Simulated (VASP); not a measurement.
Se, 3 atoms in the cell. It takes space group P3_121 (No. 152, trigonal). The conventional cell has a = 4.118 Å, b = 4.118 Å, c = 5.061 Å, α = 90.00°, β = 90.00°, γ = 120.00°. Within 3.3 Å of Se (site symmetry 2) lie 6 Se at 2.45 to 3.21 Å.  This cell differs from its parent crystal: in-plane strain +0.02.

| Property | Result |
| --- | --- |
| Program | VASP 6.6.1 |
| Task | single point |
| Functional | PBEsol |
| Potentials or basis | VASP PAW PBE potentials, release 64 (Se) |
| Cutoff | 500 eV |
| k mesh | 6 × 6 × 6 |
| Occupations | gaussian, width 0.01 eV |
| Spin | no spin polarisation |
| Dipole correction | no |
| Further INCAR settings | ALGO = Normal; EDIFF = 1e-06; NBANDS = 16 |

Potentials or basis: VASP PAW PBE potentials, release 64 (Se).

Run with:

```sh
$ cat potpaw_PBE.64/Se/POTCAR > POTCAR
$ mpirun -np 1 vasp_std > vasp.out
```

Hardware: 1 thread of Intel(R) Xeon(R) Processor (Emerald Rapids) (shared host).

How long does it take, and how much memory?

It took 30 s on 1 thread of Intel(R) Xeon(R) Processor (Emerald Rapids), on a shared host, peak memory 0.19 GiB. Counts: scf iterations 11, k points 34.
